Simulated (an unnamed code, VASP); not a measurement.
Li2As: VASP beside the unnamed code

```xyz
6
Lattice="3.8943 -2.2672 0.0026 3.8943 2.2672 0.0026 -2.6271 0.0000 5.6293" Properties=species:S:1:pos:R:3 pbc="T T T"
Li   -0.5561    0.0000    4.7553
Li    5.7175    0.0000    0.8791
Li    0.4685    0.0000    1.9255
Li    4.6930    0.0000    3.7090
As    3.0768    0.0000    1.6142
As    2.0846    0.0000    4.0203
```

Change from the starting cell: the structure that the rattled cubic Laves (C15) type (Fd-3m, No. 227) fell into.

Alike in both runs: functional PBE; k mesh 10 × 10 × 8; occupations gaussian, width 0.1 eV; no spin polarisation.

The unnamed code relaxed the structure, and its values are those at the end. VASP's run is a single point on that final structure, the one shown.

```csv
,VASP,unnamed code
version,VASP 6.6.1,unnamed code
potentials or method,"VASP PAW PBE potentials, release 64 (Li_sv, As)","scalar-relativistic, plane waves, PAW"
plane-wave cutoff (eV),520,420
valence electrons in the cell,22,42
```

```csv
,VASP,unnamed code,unnamed code less VASP
gap on the k mesh at the Fermi level (eV),none,none,-
rms of the force components (eV/Å),0.008,0.001,-0.0066
```

A gap of «none» marks a metal or a gap that the smearing closes. With one functional, cell and mesh, what is left measures potentials, basis and numerics. VASP's potentials hold 22 valence electrons a cell and the unnamed code's 42, so a difference there can come from the potentials and not from the codes.

Noted on VASP's run: the cutoff is under 1.25 times that of the potentials, so the pressure is a little rough.

How long it took:

- unnamed code: 45 s of wall time on 1 thread of an Intel Xeon 6975P-C (Granite Rapids), started by `dft run input.yaml --threads 1 --pin off --max-ram 2560MiB --backend cpu --events-out ev --progress --plain --runs-dir out`.

Each time is that of a single run on a host shared with other jobs, which can slow it. The unnamed code's time covers its whole relaxation, of 3 steps. The unnamed code was a development build. These times show the scale of the cost.
